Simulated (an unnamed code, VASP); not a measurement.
PdPt2S6 in VASP and in the unnamed code

```xyz
9
Lattice="6.1846 0.0000 0.0000 -3.0923 5.3560 0.0000 0.0000 0.0000 6.3169" Properties=species:S:1:pos:R:3 pbc="T T T"
Pd    0.0000    0.0000    0.0000
Pt    3.0923    1.7853    0.0000
Pt    0.0000    3.5707    0.0000
S    -1.0321    1.7877    1.2312
S     2.0602    3.5684    1.2312
S     2.0642    0.0000    1.2312
S     1.0321    1.7877    5.0857
S    -2.0602    3.5684    5.0857
S     4.1204    0.0000    5.0857
```

Alike in both runs: functional PBE; k mesh 6 × 6 × 4; occupations gaussian, width 0.02 eV; no spin polarisation.

The unnamed code relaxed the structure, and its values are those at the end. VASP's run is a single point on that final structure, the one shown.

```csv
,VASP,unnamed code
version,VASP 6.6.1,unnamed code
potentials or method,"VASP PAW PBE potentials, release 64 (Pd, Pt, S)","scalar-relativistic, plane waves, PAW"
plane-wave cutoff (eV),520,420
valence electrons in the cell,66,90
```

```tsv
	VASP	unnamed code	unnamed code less VASP
gap on the k mesh at the Fermi level (eV)	1.17	1.17	-0.001
least direct gap on the mesh (eV)	1.31	1.31	-0.002
pressure (GPa)	-0.3	0.0	+0.33
rms of the force components (eV/Å)	0.016	0.000	-0.0161
```

With one functional, cell and mesh, what is left measures potentials, basis and numerics. VASP's potentials hold 66 valence electrons a cell and the unnamed code's 90, so a difference there can come from the potentials and not from the codes.

Spin-orbit coupling is off throughout.

Time and hardware:

- unnamed code: 37 s of wall time on 1 thread of an Intel Xeon Platinum 8259CL (Skylake/Cascade Lake), started by `dft run input.yaml --threads 1 --pin off --max-ram 2560MiB --backend cpu --events-out ev --progress --plain --runs-dir out`.

Each time is that of a single run on a host shared with other jobs, which can slow it. The unnamed code's time covers its whole relaxation, of 2 steps. The unnamed code was a development build. These times show the scale of the cost.
